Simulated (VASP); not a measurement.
# Sc2GaS (P-4m2) in VASP: further runs

Runs on Sc2GaS. Level: PBE. Tasks: single point.

All numbers are computed with VASP 6.6.1; they aren't measurements. Logs are shortened: lines on timing, memory, paths and dates and some standing lists are left out, and cuts for length are marked.

### Step 1. The cell of the first run

Symmetry: P-4m2, No. 115, tetragonal system. Conventional cell: a = 3.799 Å, b = 3.799 Å, c = 7.118 Å, α = 90.00°, β = 90.00°, γ = 90.00°. Sc (site symmetry 2mm) has 2 S at 2.50 Å and 2 Ga at 2.71 Å within 3.3 Å. Ga (site symmetry -4m2) has 4 Sc at 2.71 Å within 3.6 Å. S (site symmetry -4m2) has 4 Sc at 2.50 Å within 3.3 Å.

The cell was generated, and may not be a known phase.

### Step 2. Single point, PBE

Contents of INCAR:

```
SYSTEM = Sc2GaS
  PREC = Accurate
  ENCUT = 520
  EDIFF = 1E-7
  ISMEAR = 0
  SIGMA = 0.1
  LREAL = .False.
  LASPH = .True.
  NELM = 100
  ALGO = Normal
  ISIF = 2
  LWAVE = .False.
  LCHARG = .False.
  GGA = PE
  NBANDS = 28
```

Contents of KPOINTS:

```
regular mesh
0
Gamma
  4 4 4
  0 0 0
```

Contents of POSCAR:

```
Sc2GaS
1.0
    3.7992482246      0.0000000000      0.0000000000
    0.0000000000      3.7992482246      0.0000000000
    0.0000000000      0.0000000000      7.1182421733
Sc Ga S
2 1 1
Direct
    0.5000000000      0.0000000000      0.2292646464
    0.0000000000      0.5000000000      0.7707353536
    0.0000000000      0.0000000000      0.5000000000
    0.5000000000      0.5000000000      0.0000000000
```

Potentials or basis: VASP PAW PBE potentials, release 64 (Sc_sv, Ga_d, S).

Run with:

```sh
> cat potpaw_PBE.64/Sc_sv/POTCAR potpaw_PBE.64/Ga_d/POTCAR potpaw_PBE.64/S/POTCAR > POTCAR
> mpirun -np 1 vasp_std > vasp.out
```

OUTCAR:

```text
SYSTEM = Sc2GaS
   PREC = Accurate
   ENCUT = 520
   EDIFF = 1E-7
   ISMEAR = 0
   LREAL = .False.
   LASPH = .True.
   NELM = 100
   ISIF = 2
   GGA = PE

 ion  position               nearest neighbor table
   1  0.500  0.000  0.229-   4 2.50   4 2.50   3 2.71   3 2.71
   2  0.000  0.500  0.771-   4 2.50   4 2.50   3 2.71   3 2.71
   3  0.000  0.000  0.500-   1 2.71   2 2.71   2 2.71   1 2.71
   4  0.500  0.500  0.000-   1 2.50   2 2.50   1 2.50   2 2.50

  LATTYP: Found a simple tetragonal cell.
 ALAT       =     3.7992482246
 C/A-ratio  =     1.8735922879

  Lattice vectors:

 A1 = (   3.7992482246,   0.0000000000,   0.0000000000)
 A2 = (   0.0000000000,   3.7992482246,   0.0000000000)
 A3 = (   0.0000000000,   0.0000000000,   7.1182421733)

Analysis of symmetry for initial positions (statically):
=====================================================================
 Subroutine PRICEL returns:
 Original cell was already a primitive cell.

 Routine SETGRP: Setting up the symmetry group for a
 simple tetragonal supercell.

 Subroutine GETGRP returns: Found  8 space group operations
 (whereof  8 operations were pure point group operations)
 out of a pool of 16 trial point group operations.

The static configuration has the point symmetry D_2d.

Analysis of symmetry for dynamics (positions and initial velocities):
=====================================================================
 Subroutine PRICEL returns:
 Original cell was already a primitive cell.

 Routine SETGRP: Setting up the symmetry group for a
 simple tetragonal supercell.

 Subroutine GETGRP returns: Found  8 space group operations
 (whereof  8 operations were pure point group operations)
 out of a pool of 16 trial point group operations.

The dynamic configuration has the point symmetry D_2d.

 Subroutine INISYM returns: Found  8 space group operations
 (whereof  8 operations are pure point group operations),
 and found     1 'primitive' translations

----------------------------------------------------------------------------------------

                                     Primitive cell

  volume of cell :     102.7468

  direct lattice vectors                    reciprocal lattice vectors
     3.799248225  0.000000000  0.000000000     0.263209967  0.000000000  0.000000000
     0.000000000  3.799248225  0.000000000     0.000000000  0.263209967  0.000000000
     0.000000000  0.000000000  7.118242173     0.000000000  0.000000000  0.140484122

  length of vectors
     3.799248225  3.799248225  7.118242173     0.263209967  0.263209967  0.140484122

  position of ions in fractional coordinates (direct lattice)
     0.500000000  0.000000000  0.229264646
     0.000000000  0.500000000  0.770735354
     0.000000000  0.000000000  0.500000000
     0.500000000  0.500000000  0.000000000

  ion indices of the primitive-cell ions
   primitive index   ion index
                 1           1
                 2           2
                 3           3
                 4           4

----------------------------------------------------------------------------------------

 KPOINTS: regular mesh

Automatic generation of k-mesh.
 Grid dimensions read from file:
 generate k-points for:    4    4    4

 Generating k-lattice:

  Cartesian coordinates                     Fractional coordinates (reciprocal lattice)
     0.065802492  0.000000000  0.000000000     0.250000000  0.000000000  0.000000000
     0.000000000  0.065802492  0.000000000     0.000000000  0.250000000  0.000000000
     0.000000000  0.000000000  0.035121030     0.000000000  0.000000000  0.250000000

  Length of vectors
     0.065802492  0.065802492  0.035121030

  Shift w.r.t. Gamma in fractional coordinates (k-lattice)
     0.000000000  0.000000000  0.000000000

 Subroutine IBZKPT returns following result:
 ===========================================

 Found     18 irreducible k-points:

 Following reciprocal coordinates:
            Coordinates               Weight
  0.000000  0.000000  0.000000      1.000000
  0.250000  0.000000  0.000000      4.000000
  0.500000  0.000000  0.000000      2.000000
  0.250000  0.250000  0.000000      4.000000
  0.500000  0.250000  0.000000      4.000000
  0.500000  0.500000  0.000000      1.000000
[... 10 lines left out ...]
  0.500000  0.250000  0.500000      4.000000
  0.500000  0.500000  0.500000      1.000000
   k-points           NKPTS =     18   k-points in BZ     NKDIM =     18   number of bands    NBANDS=     28
   number of dos      NEDOS =    301   number of ions     NIONS =      4
   total plane-waves  NPLWV =  42336
   dimension x,y,z NGX =    28 NGY =   28 NGZ =   54
   dimension x,y,z NGXF=    56 NGYF=   56 NGZF=  108
   ions per type =               2   1   1
   NGX,Y,Z   is equivalent  to a cutoff of  12.25, 12.25, 12.61 a.u.
   NGXF,Y,Z  is equivalent  to a cutoff of  24.50, 24.50, 25.22 a.u.
 SYSTEM =  Sc2GaS
   PREC   = accura    normal or accurate (medium, high low for compatibility)
   ISTART =      0    job   : 0-new  1-cont  2-samecut
   ICHARG =      2    charge: 1-file 2-atom 10-const
   ISPIN  =      1    spin polarized calculation?
   LNONCOLLINEAR =      F non collinear calculations
   LSORBIT =      F    spin-orbit coupling
   LASPH  =      T    aspherical Exc in radial PAW
   ENCUT  =  520.0 eV  38.22 Ry    6.18 a.u.   7.06  7.06 13.24*2*pi/ulx,y,z
   NELM   =    100;   NELMIN=  2; NELMDL= -5     # of ELM steps
   EDIFF  = 0.1E-06   stopping-criterion for ELM
   LREAL  =      F    real-space projection
   EDIFFG = 0.1E-05   stopping-criterion for IOM
   NSW    =      0    number of steps for IOM
   IBRION =     -1    ionic relax: 0-MD 1-quasi-New 2-CG
   NFREE  =      0    steps in history (QN), initial steepest desc. (CG)
   ISIF   =      2    stress and relaxation
   ISYM   =      2    0-nonsym 1-usesym 2-fastsym
   POTIM  = 0.5000    time-step for ionic-motion
   TEBEG  =    0.0;   TEEND  =   0.0 temperature during run
   PSTRESS=    0.0 pullay stress
   NELECT =      41.0000    total number of electrons
   NUPDOWN=      -1.0000    fix difference up-down
   EMIN   =  10.00;   EMAX   =-10.00  energy-range for DOS
   EFERMI =   0.00;   METHOD = LEGACY
   ISMEAR =     0;   SIGMA  =   0.10  broadening in eV -4-tet -1-fermi 0-gaus
   EFERMI_NEDOS =   21; number of points for ismear=-14 and -15
   IALGO  =     38    algorithm
   IMIX   =      4    mixing-type and parameters
     AMIX     =   0.40;   BMIX     =  1.00
     AMIX_MAG =   1.60;   BMIX_MAG =  1.00
  volume/ion in A,a.u.               =      25.69       173.34
  Fermi-wavevector in a.u.,A,eV,Ry     =   1.205258  2.277608 19.764466  1.452647
  Thomas-Fermi vector in A             =   2.340960
   LORBIT       =      0    0 simple, 1 ext, 2 COOP (PROOUT), +10 PAW based schemes
   GGA     = PE    functional components
   LHFCALC =     F    Hartree Fock is set to
   AEXX    =    0.0000 exact exchange contribution
   IVDW    =     0    specifies the selected vdW correction
   LEPSILON=     F    determine dielectric tensor
   LRPA    =     F    only Hartree local field effects (RPA)
 non-spin polarized calculation
 Gauss-broadening in eV      SIGMA  =   0.10
  energy-cutoff  :      520.00
  volume of cell :      102.75
 maximum number of plane-waves:      2796
   NGX = 15   NGY = 15   NGZ = 27

 number of electron      41.0000003 magnetization

 Free energy of the ion-electron system (eV)
  ---------------------------------------------------
  ext. energy  EPLUGINS =         0.00000000
  ---------------------------------------------------
  free energy    TOTEN  =       -22.02489618 eV

  energy without entropy =      -22.01661885  energy(sigma->0) =      -22.02075751

 E-fermi :   3.5731     XC(G=0):  -9.1728

 val. band max:        3.5338074488   @ k =   0.0000   0.0000   0.5000
 cond. band min:       3.6715442731   @ k =   0.5000   0.5000   0.2500
 fundamental gap:      0.1377368243
 Fermi energy:         3.5730983043

 k-point     1 :       0.0000    0.0000    0.0000
  band No.  band energies     occupation
      1     -46.6597      2.00000
      2     -46.6577      2.00000
      3     -25.3547      2.00000
      4     -25.3191      2.00000
      5     -25.3191      2.00000
      6     -25.3169      2.00000
[... 20 lines left out ...]
     27       5.5338      0.00000
     28       5.5842      0.00000

 k-point     2 :       0.2500    0.0000    0.0000
  band No.  band energies     occupation
      1     -46.6579      2.00000
      2     -46.6565      2.00000
      3     -25.3583      2.00000
      4     -25.3368      2.00000
      5     -25.3184      2.00000
      6     -25.3174      2.00000
[... 20 lines left out ...]
     27       5.7019      0.00000
     28       6.2751      0.00000

 k-point     3 :       0.5000    0.0000    0.0000
  band No.  band energies     occupation
      1     -46.6560      2.00000
      2     -46.6556      2.00000
      3     -25.3830      2.00000
      4     -25.3277      2.00000
      5     -25.3253      2.00000
      6     -25.3156      2.00000
[... 20 lines left out ...]
     27       5.4285      0.00000
     28       5.9856      0.00000

 k-point     4 :       0.2500    0.2500    0.0000
  band No.  band energies     occupation
      1     -46.6563      2.00000
      2     -46.6553      2.00000
      3     -25.3602      2.00000
      4     -25.3416      2.00000
      5     -25.3309      2.00000
      6     -25.3186      2.00000
[... 392 lines left out ...]
     27       5.4061      0.00000
     28       6.1597      0.00000

 k-point    17 :       0.5000    0.2500    0.5000
  band No.  band energies     occupation
      1     -46.6545      2.00000
      2     -46.6542      2.00000
      3     -25.3818      2.00000
      4     -25.3444      2.00000
      5     -25.3232      2.00000
      6     -25.3226      2.00000
[... 20 lines left out ...]
     27       5.5707      0.00000
     28       6.0450      0.00000

 k-point    18 :       0.5000    0.5000    0.5000
  band No.  band energies     occupation
      1     -46.6529      2.00000
      2     -46.6529      2.00000
      3     -25.3862      2.00000
      4     -25.3646      2.00000
      5     -25.3202      2.00000
      6     -25.3202      2.00000
[... 20 lines left out ...]
     27       5.9895      0.00000
     28       6.0773      0.00000

------------------------ aborting loop because EDIFF is reached ----------------------------------------

  FORCE on cell =-STRESS in cart. coord.  units (eV):
  Direction    XX          YY          ZZ          XY          YZ          ZX
  --------------------------------------------------------------------------------------
  -------------------------------------------------------------------------------------
  Total        0.0951873      0.0951873      0.1236097      0.0000000     -0.0000000      0.0000000
  in kB        1.4843001      1.4843001      1.9275024      0.0000000     -0.0000000      0.0000000
  external PRESSURE =       1.6320342 kB  Pullay stress =       0.0000000 kB

 VOLUME and BASIS-vectors are now :
 -----------------------------------------------------------------------------
  energy-cutoff  :      520.00
  volume of cell :      102.75
      direct lattice vectors                 reciprocal lattice vectors
     3.799248225  0.000000000  0.000000000     0.263209967  0.000000000  0.000000000
     0.000000000  3.799248225  0.000000000     0.000000000  0.263209967  0.000000000
     0.000000000  0.000000000  7.118242173     0.000000000  0.000000000  0.140484122

 POSITION                                       TOTAL-FORCE (eV/Angst)
 -----------------------------------------------------------------------------------
      1.89962      0.00000      1.63196         0.000000      0.000000      0.028780
      0.00000      1.89962      5.48628        -0.000000     -0.000000     -0.028780
      0.00000      0.00000      3.55912        -0.000000      0.000000     -0.000000
      1.89962      1.89962      0.00000        -0.000000      0.000000     -0.000000
 -----------------------------------------------------------------------------------
    total drift:                                0.000000      0.000000      0.000000

  FREE ENERGIE OF THE ION-ELECTRON SYSTEM (eV)
  ---------------------------------------------------
  free  energy   TOTEN  =       -22.0248961773 eV

  energy  without entropy=      -22.0166188527  energy(sigma->0) =      -22.02075751
```

Wall time 32 s (1 thread of AMD EPYC 9R45 (Zen 5), shared host); peak memory 0.19 GiB.

Results:

```
Free energy            : -22.0249 eV
Pressure               : 0.2 GPa
Largest force          : 0.029 eV/Å
Band gap on the k mesh : zero (an odd number of electrons rules out a gap without spin polarisation)
```

Forces in eV/Å, atoms in the order of the input:
```
Sc   0.000  0.000  0.029
Sc   0.000  0.000 -0.029
Ga   0.000  0.000  0.000
S    0.000  0.000  0.000
```

Caveat: the k points lie up to 0.41 Å⁻¹ apart, too coarse for converged energies and pressures of a metal.

### Step 3. Single point, PBE

This run uses another cell than the first one, of 24.69 Å³/atom.

Contents of INCAR:

```
PREC = Accurate
ENCUT = 520
EDIFF = 1E-6
ISMEAR = 0
SIGMA = 0.1
LREAL = F
LASPH = T
NELM = 80
ALGO = Normal
ISIF = 2
LWAVE = F
LCHARG = F
GGA = PE
NBANDS = 28
```

Contents of KPOINTS:

```
Automatic mesh
0
Gamma
  12 12 8
```

Contents of POSCAR:

```
Sc2GaS
1.0
    3.5811079741      0.0000000000      0.0000000000
    0.0000000000      3.5811079741      0.0000000000
    0.0000000000      0.0000000000      7.6996623939
Sc Ga S
2 1 1
Direct
    0.5000000000      0.0000000000      0.2270761351
    0.0000000000      0.5000000000      0.7729238649
    0.0000000000      0.0000000000      0.5000000000
    0.5000000000      0.5000000000      0.0000000000
```

Potentials or basis: VASP PAW PBE potentials, release 64 (Sc_sv, Ga_d, S).

Run with:

```sh
> cat potpaw_PBE.64/Sc_sv/POTCAR potpaw_PBE.64/Ga_d/POTCAR potpaw_PBE.64/S/POTCAR > POTCAR
> mpirun -np 1 vasp_std > vasp.out
```

OUTCAR:

```text
PREC = Accurate
   ENCUT = 520
   EDIFF = 1E-6
   ISMEAR = 0
   LREAL = F
   LASPH = T
   NELM = 80
   ISIF = 2
   GGA = PE

 ion  position               nearest neighbor table
   1  0.500  0.000  0.227-   4 2.50   4 2.50   3 2.76   3 2.76
   2  0.000  0.500  0.773-   4 2.50   4 2.50   3 2.76   3 2.76
   3  0.000  0.000  0.500-   1 2.76   2 2.76   2 2.76   1 2.76
   4  0.500  0.500  0.000-   1 2.50   2 2.50   1 2.50   2 2.50

  LATTYP: Found a simple tetragonal cell.
 ALAT       =     3.5811079741
 C/A-ratio  =     2.1500782578

  Lattice vectors:

 A1 = (   3.5811079741,   0.0000000000,   0.0000000000)
 A2 = (   0.0000000000,   3.5811079741,   0.0000000000)
 A3 = (   0.0000000000,   0.0000000000,   7.6996623939)

Analysis of symmetry for initial positions (statically):
=====================================================================
 Subroutine PRICEL returns:
 Original cell was already a primitive cell.

 Routine SETGRP: Setting up the symmetry group for a
 simple tetragonal supercell.

[... 167 lines left out ...]
  free energy    TOTEN  =       -22.03089173 eV

  energy without entropy =      -22.01748274  energy(sigma->0) =      -22.02418724

 E-fermi :   4.0224     XC(G=0):  -9.3773

 val. band max:        4.0218089578   @ k =   0.1667   0.1667   0.2500
 cond. band min:       4.0265132482   @ k =   0.2500   0.0000   0.2500
 fundamental gap:      0.0047042904
 Fermi energy:         4.0224346050

 k-point     1 :       0.0000    0.0000    0.0000
  band No.  band energies     occupation
      1     -46.2478      2.00000
      2     -46.2463      2.00000
      3     -24.9263      2.00000
      4     -24.8902      2.00000
      5     -24.8860      2.00000
      6     -24.8860      2.00000
[... 733 lines left out ...]
     27       5.8353      0.00000
     28       6.3910      0.00000

 [... further k-points ...]

------------------------ aborting loop because EDIFF is reached ----------------------------------------

  FORCE on cell =-STRESS in cart. coord.  units (eV):
  Direction    XX          YY          ZZ          XY          YZ          ZX
  --------------------------------------------------------------------------------------
  -------------------------------------------------------------------------------------
  Total        0.0267953      0.0267953      0.1030716      0.0000000      0.0000000      0.0000000
  in kB        0.4347734      0.4347734      1.6724114      0.0000000      0.0000000      0.0000000
  external PRESSURE =       0.8473194 kB  Pullay stress =       0.0000000 kB

 VOLUME and BASIS-vectors are now :
 -----------------------------------------------------------------------------
  energy-cutoff  :      520.00
  volume of cell :       98.74
      direct lattice vectors                 reciprocal lattice vectors
     3.581107974  0.000000000  0.000000000     0.279243186  0.000000000  0.000000000
     0.000000000  3.581107974  0.000000000     0.000000000  0.279243186  0.000000000
     0.000000000  0.000000000  7.699662394     0.000000000  0.000000000  0.129875824

 POSITION                                       TOTAL-FORCE (eV/Angst)
 -----------------------------------------------------------------------------------
      1.79055      0.00000      1.74841        -0.000000     -0.000000      0.019567
      0.00000      1.79055      5.95125         0.000000     -0.000000     -0.019567
      0.00000      0.00000      3.84983        -0.000000     -0.000000      0.000000
      1.79055      1.79055      0.00000        -0.000000      0.000000      0.000000
 -----------------------------------------------------------------------------------
    total drift:                                0.000000      0.000000      0.000000

  FREE ENERGIE OF THE ION-ELECTRON SYSTEM (eV)
  ---------------------------------------------------
  free  energy   TOTEN  =       -22.0308917339 eV

  energy  without entropy=      -22.0174827399  energy(sigma->0) =      -22.02418724
```

stdout:

```text
POSCAR found type information on POSCAR ScGaS
 POSCAR found :  3 types and       4 ions
 scaLAPACK will be used
 LDA part: xc-table for (Slater+PW92), standard interpolation
 POSCAR, INCAR and KPOINTS ok, starting setup
 FFT: planning ... GRIDC
 FFT: planning ... GRID_SOFT
 FFT: planning ... GRID
 WAVECAR not read
 entering main loop
```

It took 3.4 min on 1 thread of AMD EPYC 9R45 (Zen 5), shared host; peak memory 0.45 GiB.

What came out:

```yaml
Free_energy: -22.0309 eV
Pressure: 0.1 GPa
Largest_force: 0.020 eV/Å
Band_gap_on_the_k_mesh: zero (an odd number of electrons rules out a gap without spin polarisation)
```

Forces on the atoms (eV/Å):
```
Sc   0.000  0.000  0.020
Sc   0.000  0.000 -0.020
Ga   0.000  0.000  0.000
S    0.000  0.000  0.000
```

The gap in the log of VASP goes by the Fermi energy; the results here count the filled bands.